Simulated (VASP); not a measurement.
# GaSi11N15 (a cell with a defect) (vacancy hop of N beside Ga) in VASP: notebook, part 2 of 2

VASP 6.6.1. Earlier steps stand in the parts before.

**5. Single point, PBE**

INCAR reads:

```
PREC = Accurate
ENCUT = 520
EDIFF = 1E-6
ISMEAR = -1
SIGMA = 0.01
LREAL = F
LASPH = T
NELM = 120
ALGO = Normal
ISIF = 2
LWAVE = F
LCHARG = F
GGA = PE
NBANDS = 85
GGA_COMPAT = F
```

KPOINTS reads:

```
regular mesh
0
Gamma
  1 1 1
```

POSCAR reads:

```
GaSi11N15
1.0
    7.6633883300      0.0000000000      0.0000000000
   -3.8316941700      6.6366889800      0.0000000000
    0.0000000000      0.0000000000      5.8522780000
Si N Ga
11 15 1
Direct
    0.2466385092      0.8391856266      0.3818699317
    0.3870466561      0.2281462947      0.1230490076
    0.8285244540      0.5901944496      0.1229124796
    0.1668265745      0.4096853127      0.3721200531
    0.5903266950      0.7580859997      0.3708415766
    0.7723586182      0.1709254424      0.1235411236
    0.2478236405      0.8401374566      0.8643895591
    0.8289678123      0.5943361233      0.6231672521
    0.1672268431      0.4104010310      0.8742983501
    0.5909838933      0.7581607357      0.8756749081
    0.7634283067      0.1563886756      0.6238606573
    0.3334600562      0.6691898646      0.3754204773
    0.6576147754      0.3236885149      0.1236040051
    0.9714155856      0.6749139539      0.3791115186
    0.2860589386      0.9646781730      0.1232919899
    0.6632535226      0.6876186324      0.1234081840
    0.3117827112      0.2967392334      0.3638519906
    0.0255431221      0.3526677244      0.1232120210
    0.7211362373      0.0258927306      0.3701042568
    0.3342567925      0.6698438052      0.8704979497
    0.9718568776      0.6750577002      0.8669107995
    0.3878488835      1.0015339004      0.6245415888
    0.6619598534      0.6891226956      0.6230606270
    0.3124728846      0.2977260206      0.8824630341
    0.0205044687      0.3350848603      0.6232726812
    0.7233750976      0.0258338157      0.8772249028
    0.4492066929      0.2805248228      0.6230379008
```

Command:

```sh
> cat potpaw_PBE.64/Si/POTCAR potpaw_PBE.64/N/POTCAR potpaw_PBE.64/Ga_d/POTCAR > POTCAR
> mpirun -np 1 vasp_gam > vasp.out
```

It took 44 s on 1 thread of Intel Xeon Platinum 8375C at 2.90GHz (Ice Lake), shared host; peak memory 0.42 GiB.

Results (log left out):

| Quantity | Value |
| --- | --- |
| Free energy | -208.1822 eV |
| Pressure | -0.8 GPa |
| Largest force | 2.756 eV/Å |
| Band gap on the k mesh | 2.63 eV |

Forces on the atoms (eV/Å):
```
Si   0.178  0.121 -0.121
Si   0.022  0.078  0.010
Si   0.122  0.309  0.012
Si   0.160  0.027  0.002
Si   0.016  0.064  0.079
Si  -0.051  0.160 -0.001
Si   0.102  0.008  0.218
Si  -0.024 -0.393 -0.002
Si   0.163  0.002  0.002
Si  -0.003  0.058 -0.078
Si   0.039  0.338 -0.024
N    0.043 -0.014 -0.051
N    0.016  0.189 -0.024
N    0.117  0.217  0.078
N    0.114  0.095  0.015
N    0.068  0.300 -0.003
N    0.205  0.051  0.076
N    0.186 -0.093  0.002
N   -0.401  0.187  0.077
N    0.024 -0.042  0.080
N    0.095  0.204 -0.058
N   -1.701 -2.163 -0.154
N    0.059  0.253  0.005
N    0.215  0.047 -0.060
N    0.188  0.045  0.002
N   -0.476  0.194 -0.095
Ga   0.523 -0.241  0.012
```

Stress tensor (GPa, compression positive):
```
-5.73 -3.64 -0.01
-3.64 -5.08 -0.07
-0.01 -0.07  8.47
```

Levels at points of the mesh, in eV from the valence-band top:
```
           k point  band 63  band 64  band 65  band 66  band 67  band 68  band 69  band 70
(0.00, 0.00, 0.00)    -0.68    -0.58    -0.08     0.00     2.63     3.80     4.29     4.53
```

Caveat: the k points lie up to 1.07 Å⁻¹ apart.

**6. Single point, PBE**

INCAR reads:

```
SYSTEM = GaSi11N15
PREC = Accurate
ENCUT = 520
EDIFF = 1E-6
ISMEAR = -1
SIGMA = 0.01
LREAL = .False.
LASPH = .True.
NELM = 120
ALGO = Normal
ISIF = 2
LWAVE = .False.
LCHARG = .False.
GGA = PE
NBANDS = 85
GGA_COMPAT = .False.
```

KPOINTS reads:

```
regular mesh
0
Gamma
  1 1 1
  0 0 0
```

POSCAR reads:

```
GaSi11N15
1.0
    7.6633883300      0.0000000000      0.0000000000
   -3.8316941700      6.6366889800      0.0000000000
    0.0000000000      0.0000000000      5.8522780000
Si N Ga
11 15 1
Direct
    0.2393846134      0.8357543975      0.3872531346
    0.3868884539      0.2262540861      0.1223494509
    0.8200141750      0.5789768078      0.1221074939
    0.1626680102      0.4113942974      0.3718890319
    0.5918128006      0.7576615410      0.3664200504
    0.7739985894      0.1653790020      0.1234432131
    0.2465800112      0.8422024924      0.8531734138
    0.8425623170      0.6160035542      0.6231065920
    0.1634974979      0.4131965515      0.8739475466
    0.5933313811      0.7578553124      0.8797162404
    0.7573818836      0.1425879686      0.6249474136
    0.3350449336      0.6721041190      0.3782240010
    0.6553434785      0.3169789945      0.1247140003
    0.9645889524      0.6669824386      0.3746395848
    0.2826826011      0.9633648675      0.1224434314
    0.6564683637      0.6762369027      0.1234478266
    0.3058722835      0.2969634416      0.3596731051
    0.0236093438      0.3594286258      0.1229683552
    0.7358982503      0.0196524201      0.3653433757
    0.3372121467      0.6741265130      0.8658782102
    0.9661786752      0.6677044854      0.8701235656
    0.5117550117      1.1062525338      0.6328101638
    0.6567241253      0.6800354836      0.6226185769
    0.3065795918      0.2984670528      0.8855442274
    0.0157468474      0.3360754145      0.6230495202
    0.7409753403      0.0192525219      0.8827263503
    0.4358500358      0.2947894659      0.6222564957
```

Potentials or basis: VASP PAW PBE potentials, release 64 (Si, N, Ga_d).

Command:

```sh
> cat potpaw_PBE.64/Si/POTCAR potpaw_PBE.64/N/POTCAR potpaw_PBE.64/Ga_d/POTCAR > POTCAR
> mpirun -np 1 vasp_gam > vasp.out
```

Wall time 44 s (1 thread of Intel Xeon Platinum 8375C at 2.90GHz (Ice Lake), shared host); peak memory 0.42 GiB.

Results (log left out):

```yaml
Free_energy: -205.6429 eV
Pressure: 2.0 GPa
Largest_force: 0.033 eV/Å
Band_gap_on_the_k_mesh: 1.66 eV
```

Forces in eV/Å, atoms in the order of the input:
```
Si  -0.006 -0.004 -0.016
Si  -0.008 -0.009  0.001
Si   0.013  0.030  0.000
Si  -0.011  0.009 -0.004
Si   0.012 -0.006  0.008
Si   0.011  0.003  0.000
Si   0.000 -0.001  0.014
Si  -0.004 -0.015 -0.002
Si  -0.012  0.008  0.001
Si   0.013 -0.009 -0.008
Si   0.025 -0.019 -0.001
N    0.008 -0.011  0.005
N   -0.001 -0.015 -0.003
N   -0.007 -0.004 -0.008
N   -0.002  0.021 -0.001
N   -0.002  0.004  0.001
N    0.021 -0.006  0.016
N    0.010 -0.010  0.001
N   -0.014  0.007  0.005
N    0.007 -0.010 -0.006
N   -0.011 -0.007  0.011
N   -0.013  0.025 -0.003
N   -0.016  0.019  0.000
N    0.024  0.007 -0.013
N    0.002  0.002  0.001
N   -0.021  0.006 -0.003
Ga  -0.015 -0.015  0.004
```

Stress tensor (GPa, compression positive):
```
-1.07 -3.19  0.37
-3.19 -2.07  0.27
 0.37  0.27  9.16
```

Levels at points of the mesh, in eV from the valence-band top:
| k point | band 63 | band 64 | band 65 | band 66 | band 67 | band 68 | band 69 | band 70 |
| --- | --- | --- | --- | --- | --- | --- | --- | --- |
| (0.00, 0.00, 0.00) | -0.39 | -0.35 | -0.15 | 0.00 | 1.66 | 3.78 | 4.09 | 4.24 |

Caveat: the k points lie up to 1.07 Å⁻¹ apart.
